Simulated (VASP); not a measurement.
# Co (Pm-3m) in VASP: notebook, part 2 of 2

VASP 6.6.1. The steps go on from the part before.

## (5) Relaxation of cell and atoms, LDA, collinear spin, ferromagnetic start

Contents of INCAR:

```
PREC = Accurate ; ENCUT = 600
EDIFF = 1E-7 ; ISMEAR = -1
SIGMA = 0.05 ; LREAL = F
LASPH = T ; NELM = 200
ALGO = Normal ; ISIF = 3
LWAVE = F ; LCHARG = F
ISPIN = 2 ; MAGMOM = 1.7
LORBIT = 11 ; LMAXMIX = 4
IBRION = 2 ; NSW = 80
EDIFFG = -0.01 ; GGA_COMPAT = F
NELMIN = 4
```

Contents of KPOINTS:

```
Automatic mesh
0
Gamma
  14 14 14
```

Contents of POSCAR:

```
Co
1.0
    2.2868488050      0.0000000000      0.0000000000
    0.0000000000      2.2868488050      0.0000000000
    0.0000000000      0.0000000000      2.2868488050
Co
1
Direct
    0.0000000000      0.0000000000      0.0000000000
```

Potentials or basis: VASP PAW LDA potentials, release 64 (Co).

Launch:

```bash
$ cat potpaw_LDA.64/Co/POTCAR > POTCAR
$ mpirun -np 1 vasp_std > vasp.out
```

OUTCAR:

```text
PREC = Accurate
   ENCUT = 600
   EDIFF = 1E-7
   ISMEAR = -1
   LREAL = F
   LASPH = T
   NELM = 200
   ISIF = 3
   ISPIN = 2
   LORBIT = 11
   IBRION = 2
   NSW = 80
   EDIFFG = -0.01
   NELMIN = 4

 ion  position               nearest neighbor table
   1  0.000  0.000  0.000-

  LATTYP: Found a simple cubic cell.
 ALAT       =     2.2868488050

  Lattice vectors:

 A1 = (   2.2868488050,   0.0000000000,   0.0000000000)
 A2 = (   0.0000000000,   2.2868488050,   0.0000000000)
 A3 = (   0.0000000000,   0.0000000000,   2.2868488050)

Analysis of symmetry for initial positions (statically):
=====================================================================
 Subroutine PRICEL returns:
 Original cell was already a primitive cell.

 Routine SETGRP: Setting up the symmetry group for a
 simple cubic supercell.

 Subroutine GETGRP returns: Found 48 space group operations
 (whereof 48 operations were pure point group operations)
 out of a pool of 48 trial point group operations.

The static configuration has the point symmetry O_h .

Analysis of symmetry for dynamics (positions and initial velocities):
=====================================================================
 Subroutine PRICEL returns:
 Original cell was already a primitive cell.

 Routine SETGRP: Setting up the symmetry group for a
 simple cubic supercell.

 Subroutine GETGRP returns: Found 48 space group operations
 (whereof 48 operations were pure point group operations)
 out of a pool of 48 trial point group operations.

The dynamic configuration has the point symmetry O_h .

Analysis of structural, dynamic, and magnetic symmetry:
=====================================================================
 Subroutine PRICEL returns:
 Original cell was already a primitive cell.

 Routine SETGRP: Setting up the symmetry group for a
 simple cubic supercell.

 Subroutine GETGRP returns: Found 48 space group operations
[... 136 lines left out ...]
 maximum number of plane-waves:       432
   NGX =  9   NGY =  9   NGZ =  9

--------------------------------------- Ionic step        1  -------------------------------------------

 number of electron       9.0000006 magnetization       1.5308034

 Free energy of the ion-electron system (eV)
  ---------------------------------------------------
  ext. energy  EPLUGINS =         0.00000000
  ---------------------------------------------------
  free energy    TOTEN  =        -7.25400981 eV

  energy without entropy =       -7.24091849  energy(sigma->0) =       -7.24746415

------------------------ aborting loop because EDIFF is reached ----------------------------------------

  FORCE on cell =-STRESS in cart. coord.  units (eV):
  Direction    XX          YY          ZZ          XY          YZ          ZX
  --------------------------------------------------------------------------------------
  -------------------------------------------------------------------------------------
  Total       -0.6516433     -0.6516433     -0.6516433      0.0000000     -0.0000000     -0.0000000
  in kB      -87.2987789    -87.2987789    -87.2987789      0.0000000     -0.0000000     -0.0000000
  external PRESSURE =     -87.2987789 kB  Pullay stress =       0.0000000 kB
[... 22 lines left out ...]
--------------------------------------- Ionic step        2  -------------------------------------------

 number of electron       9.0000000 magnetization       1.4445760

 E-fermi :  10.1503     XC(G=0): -13.6180

 val. band max:       10.1426049597   @ k =   0.3571   0.0714   0.0000
 cond. band min:      10.1636414326   @ k =   0.4286   0.4286   0.0000
 fundamental gap:      0.0210364729
 Fermi energy:        10.1502792751

 spin component 1

 k-point     1 :       0.0000    0.0000    0.0000
  band No.  band energies     occupation
      1       1.1180      1.00000
      2       5.4166      1.00000
      3       5.4166      1.00000
      4       9.7897      0.99926
      5       9.7897      0.99926
      6       9.7897      0.99926
      7      31.2022      0.00000
      8      31.2022      0.00000
      9      31.2022      0.00000
[... 602 lines left out ...]
--------------------------------------- Ionic step        3  -------------------------------------------

 number of electron       8.9999988 magnetization       1.4838369

 Free energy of the ion-electron system (eV)
  ---------------------------------------------------
  ext. energy  EPLUGINS =         0.00000000
  ---------------------------------------------------
  free energy    TOTEN  =        -7.27049365 eV

  energy without entropy =       -7.25897555  energy(sigma->0) =       -7.26473460

 E-fermi :   9.4712     XC(G=0): -13.3468

 val. band max:        9.4689067816   @ k =   0.2143   0.2143   0.0000
 cond. band min:       9.4711831362   @ k =   0.4286   0.3571   0.0000
 fundamental gap:      0.0022763546
 Fermi energy:         9.4711571272

 spin component 1

 k-point     1 :       0.0000    0.0000    0.0000
  band No.  band energies     occupation
      1       0.7181      1.00000
      2       4.9478      1.00000
      3       4.9478      1.00000
      4       9.0136      0.99989
      5       9.0136      0.99989
      6       9.0136      0.99989
      7      29.8996      0.00000
      8      29.8996      0.00000
      9      29.8996      0.00000
[... 596 lines left out ...]
  FREE ENERGIE OF THE ION-ELECTRON SYSTEM (eV)
  ---------------------------------------------------
  free  energy   TOTEN  =        -7.2704936528 eV

  energy  without entropy=       -7.2589755541  energy(sigma->0) =       -7.26473460

 reached required accuracy - stopping structural energy minimisation

 total charge

# of ion       s       p       d       tot
------------------------------------------
    1        0.533   0.469   7.383   8.385

 magnetization (x)

# of ion       s       p       d       tot
------------------------------------------
    1        0.006   0.003   1.464   1.472
```

Wall time 1.8 min (1 thread of Intel Xeon 8259CL, shared host); peak memory 0.11 GiB.

What came out:

```
Free energy                                           : -7.2705 eV
Relaxed volume                                        : 11.39 Å³/atom
Relaxed cell                                          : a = 2.250 Å, b = 2.250 Å, c = 2.250 Å, α = 90.00°, β = 90.00°, γ = 90.00°
Space group after relaxing (to 0.1 Å)                 : Pm-3m (No. 221)
Energy gained by relaxing                             : 16.5 meV/atom
Ionic steps                                           : 3
Pressure after relaxing                               : -0.1 GPa
Net moment                                            : 1.48 μB per cell
Site moments                                          : Co +1.47 μB
Valence electrons inside the program's atomic spheres : Co 8.38
```

The path:
```tsv
step	energy change (eV)	largest force (eV/Å)	pressure (GPa)	volume (Å³)
1	0.0000	0.0000	-8.73	11.96
2	-0.0002	0.0000	10.49	10.87
3	-0.0165	0.0000	-0.07	11.39
```

Final structure:
```
Co
1.0
     2.24995    0.00000    0.00000
     0.00000    2.24995    0.00000
     0.00000    0.00000    2.24995
Co
1
Direct
  0.00000 0.00000 0.00000
```

## (6) Single point, LDA, non-collinear spin, typed start, spin-orbit coupling

Contents of INCAR:

```
SYSTEM = Co
  ALGO = Normal
  EDIFF = 1E-6
  ENCUT = 600
  GGA_COMPAT = .False.
  ISIF = 2
  ISMEAR = -1
  LASPH = .True.
  LCHARG = .True.
  LMAXMIX = 4
  LNONCOLLINEAR = .True.
  LORBIT = 11
  LORBMOM = .True.
  LREAL = .False.
  LSORBIT = .True.
  LVHAR = .True.
  LWAVE = .False.
  MAGMOM = 0 0 1.546
  NBANDS = 20
  NELM = 200
  PREC = Accurate
  SIGMA = 0.05
```

Contents of KPOINTS:

```
k-points
0
Gamma
  14 14 14
  0 0 0
```

Contents of POSCAR:

```
Co
1.0
    2.2550773701      0.0000000000      0.0000000000
    0.0000000000      2.2550773701      0.0000000000
    0.0000000000      0.0000000000      2.2550773701
Co
1
Direct
    0.0000000000      0.0000000000      0.0000000000
```

Potentials or basis: VASP PAW LDA potentials, release 64 (Co).

Launch:

```bash
$ cat potpaw_LDA.64/Co/POTCAR > POTCAR
$ mpirun -np 1 vasp_ncl > vasp.out
```

It took 4.9 min on 1 thread of Intel Xeon 8259CL, shared host; peak memory 0.23 GiB.

It converged, with:

```yaml
Free_energy: -7.2789 eV
Pressure: -1.4 GPa
Net_moment: 1.49 μB per cell
Valence_electrons_inside_the_program's_atomic_spheres: Co 8.37
```

Moments on the atoms (μB; x, y, z):
```
Co  0.00 0.00 1.48
```

## (7) Summary

```csv
task,potentials or basis,spin,cell,k mesh,cutoff (eV),gap on the mesh (eV),pressure (GPa),moment (μB)
single point,"VASP PAW LDA potentials, release 64 (Co_sv)","collinear, ferromagnetic start","a = 3.225 Å, angles 60.0°, 2 atoms, atomic positions A",14 × 14 × 14,690,none,-7.2,3.10
single point,"VASP PAW LDA potentials, release 64 (Co_sv)","collinear, ferromagnetic start","a = 2.255 Å, 1 atom, atomic positions B",23 × 23 × 23,690,none,-1.2,1.51
single point,"VASP PAW LDA potentials, release 64 (Co)","collinear, ferromagnetic start","a = 2.255 Å, 1 atom, atomic positions B",14 × 14 × 14,600,none,-1.4,1.49
relaxation of cell and atoms,"VASP PAW LDA potentials, release 64 (Co)","collinear, ferromagnetic start","relaxed from a = 2.287 Å, 1 atom, atomic positions B",14 × 14 × 14,600,none,-0.1,1.48
single point,"VASP PAW LDA potentials, release 64 (Co)","non-collinear, typed start, SOC","a = 2.255 Å, 1 atom, atomic positions B",14 × 14 × 14,600,-,-1.4,1.49
```

Alike in all rows: level LDA; smearing fermi-dirac 0.05 eV.

Caveats: the cell stands under tension (at least some runs).

Absolute energies hang on the potentials; compare differences alone.
